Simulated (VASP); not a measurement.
Wanted: the native input for a VASP 6.6.1 run.

```
Task                    : single point
Functional              : LDA
Potentials or basis     : VASP PAW LDA potentials, release 64 (Mo_sv, S)
Cutoff                  : 520 eV
k mesh                  : 10 × 10 × 3
Occupations             : fermi-dirac, width 0.05 eV
Spin                    : no spin polarisation
Hubbard terms           : Mo d U = 1.0 eV
Dipole correction       : no
k mesh for the DOS      : 15 × 15 × 5
Occupations for the DOS : tetrahedron
Further INCAR settings  : ALGO = Normal; EDIFF = 1e-06; NBANDS = 35
```

The system is MoS2.

```
Mo S
1.0
     3.16900    0.00000    0.00000
    -1.58450    2.74443    0.00000
     0.00000    0.00000   12.32400
Mo S
2 4
Direct
  0.66667 0.33333 0.75000
  0.33333 0.66667 0.25000
  0.66667 0.33333 0.37700
  0.33333 0.66667 0.87700
  0.66667 0.33333 0.12300
  0.33333 0.66667 0.62300
```

One way to write it, as run:

POSCAR

```
MoS2
1.0
    3.1690000000      0.0000000000      0.0000000000
   -1.5845000000      2.7444345046      0.0000000000
    0.0000000000      0.0000000000     12.3240000000
Mo S
2 4
Direct
    0.6666666667      0.3333333333      0.7500000000
    0.3333333333      0.6666666667      0.2500000000
    0.6666666667      0.3333333333      0.3770000000
    0.3333333333      0.6666666667      0.8770000000
    0.6666666667      0.3333333333      0.1230000000
    0.3333333333      0.6666666667      0.6230000000
```

INCAR.step1

```
SYSTEM = MoS2
PREC = Accurate ; ENCUT = 520
EDIFF = 1E-6 ; ISMEAR = -1
SIGMA = 0.05 ; LREAL = .FALSE.
LASPH = .TRUE. ; NELM = 150
ALGO = Normal ; ISIF = 2
LWAVE = .FALSE. ; LCHARG = .TRUE.
LMAXMIX = 4 ; LDAU = .TRUE.
LDAUTYPE = 2 ; LDAUL = 2 -1
LDAUU = 1 0 ; LDAUJ = 0 0
LDAUPRINT = 1 ; NBANDS = 35
```

KPOINTS.step1

```
Automatic mesh
0
G
  10 10 3
  0 0 0
```

INCAR.step2

```
SYSTEM = MoS2
PREC = Accurate ; ENCUT = 520
EDIFF = 1E-6 ; ISMEAR = -5
SIGMA = 0.05 ; LREAL = .FALSE.
LASPH = .TRUE. ; NELM = 150
ALGO = Normal ; ISIF = 2
LWAVE = .FALSE. ; LCHARG = .FALSE.
LMAXMIX = 4 ; LDAU = .TRUE.
LDAUTYPE = 2 ; LDAUL = 2 -1
LDAUU = 1 0 ; LDAUJ = 0 0
LDAUPRINT = 1 ; LORBIT = 10
NBANDS = 35 ; NEDOS = 1001
ICHARG = 11
```

KPOINTS.step2

```
Automatic mesh
0
G
  15 15 5
  0 0 0
```

Potentials or basis: VASP PAW LDA potentials, release 64 (Mo_sv, S).

Run with:

```console
$ cat potpaw_LDA.64/Mo_sv/POTCAR potpaw_LDA.64/S/POTCAR > POTCAR
$ cp INCAR.step1 INCAR
$ cp KPOINTS.step1 KPOINTS
$ mpirun -np 1 vasp_std > vasp.out
$ cp INCAR.step2 INCAR
$ cp KPOINTS.step2 KPOINTS
$ mpirun -np 1 vasp_std > vasp.out
```

It gave:

* Valence electrons inside the program's atomic spheres: Mo 12.46; S 3.69

It took 2.6 min on 1 thread of AMD EPYC 9R45 96-Core Processor (Zen 5), on a shared host, peak memory 0.31 GiB.
